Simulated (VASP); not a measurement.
# Fe (C2/c) in VASP: notebook

The runs below take Fe through single point, with r2SCAN.

Program: VASP 6.6.1. These are calculated values, not measurements. Logs are shortened: lines on timing, memory, paths and dates and some standing lists are left out, and cuts for length are marked.

**1. The cell of the first run**

The typed cell holds 2 atoms: a = 4.036 Å, b = 4.036 Å, c = 2.371 Å, α = 98.22°, β = 98.22°, γ = 146.36°.

**2. Single point, r2SCAN (9.30 Å³/atom)**

File POSCAR:

```
Fe
1.0
   -2.7323433496      2.7313245386      1.1678283194
    2.7313245386     -2.7323433496      1.1678283194
    1.4583404334      1.4583404334     -1.1696942736
Fe
2
Direct
    0.9999810409      0.0000189591      1.0000000000
    0.7500189591      0.2499810409      0.5000000000
```

File INCAR.step1:

```
ALGO     = Normal         # electronic algorithm
EDIFF    = 1E-4           # SCF threshold, eV
ENCUT    = 520            # plane-wave cutoff, eV
GGA      = PE             # functional
ISMEAR   = -1             # smearing method
LASPH    = True           # aspherical terms in the spheres
LCHARG   = False          # write CHGCAR
LREAL    = False          # projectors in reciprocal space
LWAVE    = True           # write WAVECAR
NBANDS   = 15             # bands
NELM     = 100            # most SCF steps
PREC     = Accurate       # precision mode
SIGMA    = 0.1            # smearing width, eV
```

File INCAR.step2:

```
ALGO     = Normal         # electronic algorithm
EDIFF    = 1E-6           # SCF threshold, eV
ENCUT    = 520            # plane-wave cutoff, eV
ISIF     = 2              # what is computed and relaxed
ISMEAR   = -1             # smearing method
ISTART   = 1            
LASPH    = True           # aspherical terms in the spheres
LCHARG   = False          # write CHGCAR
LMIXTAU  = True         
LREAL    = False          # projectors in reciprocal space
LWAVE    = False          # write WAVECAR
METAGGA  = R2SCAN         # meta-GGA
NBANDS   = 15             # bands
NELM     = 100            # most SCF steps
PREC     = Accurate       # precision mode
SIGMA    = 0.1            # smearing width, eV
```

File KPOINTS:

```
k-points
0
Gamma
  17 17 17
```

Potentials or basis: VASP PAW PBE potentials, release 64 (Fe).

On the command line:

```bash
$ cat potpaw_PBE.64/Fe/POTCAR > POTCAR
$ cp INCAR.step1 INCAR
$ mpirun -np 1 vasp_std > vasp.out
$ cp INCAR.step2 INCAR
$ mpirun -np 1 vasp_std > vasp.out
```

OUTCAR:

```text
EDIFF = 1E-6
   ENCUT = 520
   ISIF = 2
   ISMEAR = -1
   ISTART = 1
   LASPH = True
   LREAL = False
   METAGGA = R2SCAN
   NELM = 100
   PREC = Accurate

 ion  position               nearest neighbor table
   1  1.000  0.000  0.000-   2 2.27   2 2.27   2 2.27   2 2.27   2 2.80   2 2.80   2 2.81   2 2.81

   2  0.750  0.250  0.500-   1 2.27   1 2.27   1 2.27   1 2.27   1 2.80   1 2.80   1 2.81   1 2.81

  Warning from LATTYP: Got some problem with cell dimensions!
  Tried to take original basis but could not verify dimensions!
  LATTYP: Found a base centered monoclinic cell.
 ALAT       =     2.3356570832
 B/A-ratio  =     3.3081882111
 C/A-ratio  =     1.0138128221
 COS(beta)  =    -0.4918625724

  Lattice vectors:

 A1 = (   2.7323433496,  -2.7313245386,  -1.1678283194)
 A2 = (  -2.7313245386,   2.7323433496,  -1.1678283194)
 A3 = (   1.4573216224,   1.4573216224,   1.1659623652)

Analysis of symmetry for initial positions (statically):
=====================================================================
 Subroutine PRICEL returns:
 Original cell was already a primitive cell.

 Routine SETGRP: Setting up the symmetry group for a
 base centered monoclinic supercell.

 Subroutine GETGRP returns: Found  4 space group operations
 (whereof  2 operations were pure point group operations)
 out of a pool of  4 trial point group operations.

The static configuration has the point symmetry C_2 .
 The point group associated with its full space group is C_2h.

Analysis of symmetry for dynamics (positions and initial velocities):
=====================================================================
 Subroutine PRICEL returns:
 Original cell was already a primitive cell.

 Routine SETGRP: Setting up the symmetry group for a
 base centered monoclinic supercell.

 Subroutine GETGRP returns: Found  4 space group operations
 (whereof  2 operations were pure point group operations)
 out of a pool of  4 trial point group operations.

The dynamic configuration has the point symmetry C_2 .
 The point group associated with its full space group is C_2h.

 Subroutine INISYM returns: Found  4 space group operations
 (whereof  2 operations are pure point group operations),
 and found     1 'primitive' translations

----------------------------------------------------------------------------------------

                                     Primitive cell

  volume of cell :      18.6037
[... 92 lines left out ...]
   NSW    =      0    number of steps for IOM
   IBRION =     -1    ionic relax: 0-MD 1-quasi-New 2-CG
   NFREE  =      0    steps in history (QN), initial steepest desc. (CG)
   ISIF   =      2    stress and relaxation
   ISYM   =      2    0-nonsym 1-usesym 2-fastsym
   POTIM  = 0.5000    time-step for ionic-motion
   TEBEG  =    0.0;   TEEND  =   0.0 temperature during run
   PSTRESS=    0.0 pullay stress
   NELECT =      16.0000    total number of electrons
   NUPDOWN=      -1.0000    fix difference up-down
   EMIN   =  10.00;   EMAX   =-10.00  energy-range for DOS
   EFERMI =   0.00;   METHOD = LEGACY
   ISMEAR =    -1;   SIGMA  =   0.10  broadening in eV -4-tet -1-fermi 0-gaus
   EFERMI_NEDOS =   21; number of points for ismear=-14 and -15
   IALGO  =     38    algorithm
   IMIX   =      4    mixing-type and parameters
     AMIX     =   0.40;   BMIX     =  1.00
     AMIX_MAG =   1.60;   BMIX_MAG =  1.00
  volume/ion in A,a.u.               =       9.30        62.77
  Fermi-wavevector in a.u.,A,eV,Ry     =   1.556855  2.942029 32.977754  2.423797
  Thomas-Fermi vector in A             =   2.660590
   LORBIT       =      0    0 simple, 1 ext, 2 COOP (PROOUT), +10 PAW based schemes
   METAGGA = R2SCAN    functional components
   LHFCALC =     F    Hartree Fock is set to
   AEXX    =    0.0000 exact exchange contribution
   IVDW    =     0    specifies the selected vdW correction
   LEPSILON=     F    determine dielectric tensor
   LRPA    =     F    only Hartree local field effects (RPA)
 non-spin polarized calculation
  energy-cutoff  :      520.00
  volume of cell :       18.60
 maximum number of plane-waves:       520
 NGX is ok and might be reduce to    30
   NGX = 15   NGY = 15   NGZ =  9

 number of electron      15.9999991 magnetization

 Free energy of the ion-electron system (eV)
  ---------------------------------------------------
  ext. energy  EPLUGINS =         0.00000000
  ---------------------------------------------------
  free energy    TOTEN  =       -26.83387185 eV

  energy without entropy =      -26.72667464  energy(sigma->0) =      -26.78027324

 E-fermi :   7.8715     XC(G=0): -15.6433

 val. band max:        7.8712669842   @ k =  -0.4118   0.4118   0.2353
 cond. band min:       7.8724550684   @ k =   0.3529   0.3529   0.2941
 fundamental gap:      0.0011880842
 Fermi energy:         7.8714992910

 k-point     1 :       0.0000    0.0000    0.0000
  band No.  band energies     occupation
      1      -2.0800      2.00000
      2       2.2618      2.00000
      3       5.3542      2.00000
      4       5.8214      2.00000
      5       6.3780      2.00000
      6       6.3941      2.00000
      7       6.6982      1.99998
      8       6.7721      1.99997
      9       7.8603      1.05608
     10       7.9354      0.69076
     11       8.0105      0.39892
     12       9.1095      0.00001
     13      17.5185      0.00000
     14      31.8564      0.00000
[... 401 lines left out ...]
      2       2.3430      2.00000
      3       5.3256      2.00000
      4       5.8511      2.00000
      5       6.3330      2.00000
      6       6.4019      2.00000
      7       6.5631      2.00000
      8       6.7904      1.99996
      9       6.9345      1.99983
     10       7.8631      1.04181
     11       8.6681      0.00069
     12       9.4186      0.00000
     13      17.9531      0.00000
     14      31.6831      0.00000
     15      33.9101      0.00000

 [... further k-points ...]
[... 5 lines left out ...]
  --------------------------------------------------------------------------------------
  -------------------------------------------------------------------------------------
  Total        3.6400892      3.6400892      3.5194950     -0.0717126      0.0253516      0.0253516
  in kB      313.4890487    313.4890487    303.1033236     -6.1759807      2.1833151      2.1833115
  external PRESSURE =     310.0271403 kB  Pullay stress =       0.0000000 kB

 VOLUME and BASIS-vectors are now :
 -----------------------------------------------------------------------------
  energy-cutoff  :      520.00
  volume of cell :       18.60
      direct lattice vectors                 reciprocal lattice vectors
    -2.732343350  2.731324539  1.167828319     0.080248122  0.263275352  0.428294968
     2.731324539 -2.732343350  1.167828319     0.263275352  0.080248122  0.428294968
     1.458340433  1.458340433 -1.169694274     0.342975468  0.342975468  0.000299211

 POSITION                                       TOTAL-FORCE (eV/Angst)
 -----------------------------------------------------------------------------------
     -2.73224      2.73122      1.16783         0.001106     -0.001106      0.000000
     -0.63736      2.09468      0.58298        -0.001106      0.001106     -0.000000
 -----------------------------------------------------------------------------------
    total drift:                               -0.000000     -0.000000      0.000000

  FREE ENERGIE OF THE ION-ELECTRON SYSTEM (eV)
  ---------------------------------------------------
  free  energy   TOTEN  =       -26.8338718464 eV

  energy  without entropy=      -26.7266746400  energy(sigma->0) =      -26.78027324
```

OSZICAR.step1:

```text
N       E                     dE             d eps       ncg     rms          rms(c)
DAV:   1     0.761893593216E+02    0.76189E+02   -0.74530E+03 41517   0.147E+03
DAV:   2    -0.163183431173E+02   -0.92508E+02   -0.82901E+02 39150   0.245E+02
DAV:   3    -0.183441172639E+02   -0.20258E+01   -0.19457E+01 46794   0.525E+01
DAV:   4    -0.183565848324E+02   -0.12468E-01   -0.12466E-01 47480   0.353E+00
DAV:   5    -0.183567446553E+02   -0.15982E-03   -0.15982E-03 48152   0.397E-01    0.191E+01
DAV:   6    -0.158218664312E+02    0.25349E+01   -0.87421E+00 44379   0.648E+01    0.172E+00
DAV:   7    -0.157166736548E+02    0.10519E+00   -0.41489E-01 49391   0.124E+01    0.160E+00
DAV:   8    -0.156822468499E+02    0.34427E-01   -0.44750E-03 62753   0.981E-01    0.540E-01
DAV:   9    -0.156769652004E+02    0.52816E-02   -0.14155E-03 53169   0.425E-01    0.848E-02
DAV:  10    -0.156769232441E+02    0.41956E-04   -0.57905E-05 29694   0.108E-01
   1 F= -.15676923E+02 E0= -.15621579E+02  d E =-.110689E+00
```

Wall time 12 min (1 thread of Intel Xeon 6975P-C (Granite Rapids), shared host); peak memory 0.42 GiB.

What came out:

* Free energy: -26.8339 eV
* Pressure: 31.0 GPa
* Band gap on the k mesh: zero (bands 8 and 9 overlap by 2.23 eV)

Stress tensor (GPa, compression positive):
```
31.35 -0.62  0.22
-0.62 31.35  0.22
 0.22  0.22 30.31
```

Caveat: the cell stands under pressure; the PAW data sets were made with another functional, which shifts forces and pressure a little; the run has no spin polarisation. Spin polarisation is off, so any magnetic state and its effect on volume and gap are missing.

**3. Single point, r2SCAN (9.71 Å³/atom)**

This run uses another cell than the first one, of 9.71 Å³/atom.

File POSCAR:

```
Fe
1.0
   -2.7713821004      2.7703487330      1.1845138354
    2.7703487330     -2.7713821004      1.1845138354
    1.4791766833      1.4791766833     -1.1864064497
Fe
2
Direct
    0.9999810409      0.0000189591      1.0000000000
    0.7500189591      0.2499810409      0.5000000000
```

File INCAR.step1:

```
SYSTEM = Fe
ALGO     = Normal         ! electronic algorithm
EDIFF    = 1E-4           ! SCF threshold, eV
ENCUT    = 520            ! plane-wave cutoff, eV
GGA      = PE             ! functional
ISMEAR   = -1             ! smearing method
LASPH    = .TRUE.         ! aspherical terms in the spheres
LCHARG   = .FALSE.        ! write CHGCAR
LREAL    = .FALSE.        ! projectors in reciprocal space
LWAVE    = .TRUE.         ! write WAVECAR
NBANDS   = 15             ! bands
NELM     = 80             ! most SCF steps
PREC     = Accurate       ! precision mode
SIGMA    = 0.1            ! smearing width, eV
```

File INCAR.step2:

```
SYSTEM = Fe
ALGO     = Normal         ! electronic algorithm
EDIFF    = 1E-6           ! SCF threshold, eV
ENCUT    = 520            ! plane-wave cutoff, eV
ISIF     = 2              ! what is computed and relaxed
ISMEAR   = -1             ! smearing method
ISTART   = 1            
LASPH    = .TRUE.         ! aspherical terms in the spheres
LCHARG   = .FALSE.        ! write CHGCAR
LMIXTAU  = .TRUE.       
LREAL    = .FALSE.        ! projectors in reciprocal space
LWAVE    = .FALSE.        ! write WAVECAR
METAGGA  = R2SCAN         ! meta-GGA
NBANDS   = 15             ! bands
NELM     = 80             ! most SCF steps
PREC     = Accurate       ! precision mode
SIGMA    = 0.1            ! smearing width, eV
```

File KPOINTS:

```
k-points
0
G
  17 17 17
  0 0 0
```

Potentials or basis: VASP PAW PBE potentials, release 64 (Fe).

On the command line:

```bash
$ cat potpaw_PBE.64/Fe/POTCAR > POTCAR
$ cp INCAR.step1 INCAR
$ mpirun -np 1 vasp_std > vasp.out
$ cp INCAR.step2 INCAR
$ mpirun -np 1 vasp_std > vasp.out
```

It took 12 min on 1 thread of Intel Xeon 6975P-C (Granite Rapids), shared host; peak memory 0.44 GiB.

The run converged. Its results:

```
Free energy            : -26.9459 eV
Pressure               : 14.0 GPa
Band gap on the k mesh : zero (bands 8 and 9 overlap by 2.10 eV)
```

Stress tensor (GPa, compression positive):
```
14.02 -0.38  0.19
-0.38 14.02  0.19
 0.19  0.19 14.00
```

Levels at points of the mesh, in eV from the Fermi level:
| k point | band 4 | band 5 | band 6 | band 7 | band 8 | band 9 | band 10 | band 11 | band 12 | band 13 |
| --- | --- | --- | --- | --- | --- | --- | --- | --- | --- | --- |
| (0.00, 0.00, 0.00) | -1.93 | -1.40 | -1.38 | -1.11 | -1.03 | -0.02 | 0.06 | 0.13 | 1.16 | 9.17 |

Caveat: the cell stands under pressure; the PAW data sets were made with another functional, which shifts forces and pressure a little; the run has no spin polarisation. Spin polarisation is off, so any magnetic state and its effect on volume and gap are missing.

**4. Single point, r2SCAN (10.11 Å³/atom)**

This run uses another cell than the first one, of 10.11 Å³/atom.

File POSCAR:

```
Fe
1.0
   -2.8093509569      2.8083034320      1.2007420690
    2.8083034320     -2.8093509569      1.2007420690
    1.4994418958      1.4994418958     -1.2026606127
Fe
2
Direct
    0.9999810409      0.0000189591      1.0000000000
    0.7500189591      0.2499810409      0.5000000000
```

File INCAR.step1:

```
  PREC = Accurate
  ENCUT = 520
  ISMEAR = -1
  SIGMA = 0.1
  LREAL = F
  LASPH = T
  NELM = 60
  NBANDS = 15
  GGA = PE
  ALGO = Normal
  EDIFF = 1E-4
  LWAVE = T
  LCHARG = F
```

File INCAR.step2:

```
  PREC = Accurate
  ENCUT = 520
  EDIFF = 1E-7
  ISMEAR = -1
  SIGMA = 0.1
  LREAL = F
  LASPH = T
  NELM = 60
  ALGO = Normal
  ISIF = 2
  LWAVE = F
  LCHARG = F
  METAGGA = R2SCAN
  LMIXTAU = T
  NBANDS = 15
  ISTART = 1
```

File KPOINTS:

```
Automatic mesh
0
Gamma
  17 17 17
```

On the command line:

```bash
$ cat potpaw_PBE.64/Fe/POTCAR > POTCAR
$ cp INCAR.step1 INCAR
$ mpirun -np 1 vasp_std > vasp.out
$ cp INCAR.step2 INCAR
$ mpirun -np 1 vasp_std > vasp.out
```

It took 8.3 min on 1 thread of Intel Xeon 6975P-C (Granite Rapids), shared host; peak memory 0.45 GiB.

It converged, with:

| Property | Result |
| --- | --- |
| Free energy | -26.9811 eV |
| Pressure | 0.4 GPa |
| Band gap on the k mesh | zero (bands 8 and 9 overlap by 1.99 eV) |

Stress tensor (GPa, compression positive):
```
 0.18 -0.18  0.17
-0.18  0.18  0.17
 0.17  0.17  0.98
```

Levels at points of the mesh, in eV from the Fermi level:
```csv
k point,band 4,band 5,band 6,band 7,band 8,band 9,band 10,band 11,band 12,band 13
"(0.00, 0.00, 0.00)",-1.81,-1.32,-1.30,-1.04,-0.97,-0.01,0.06,0.13,1.09,8.74
```

Caveat: the PAW data sets were made with another functional, which shifts forces and pressure a little; the run has no spin polarisation. Spin polarisation is off, so any magnetic state and its effect on volume and gap are missing.

[end of part 1 of 2]
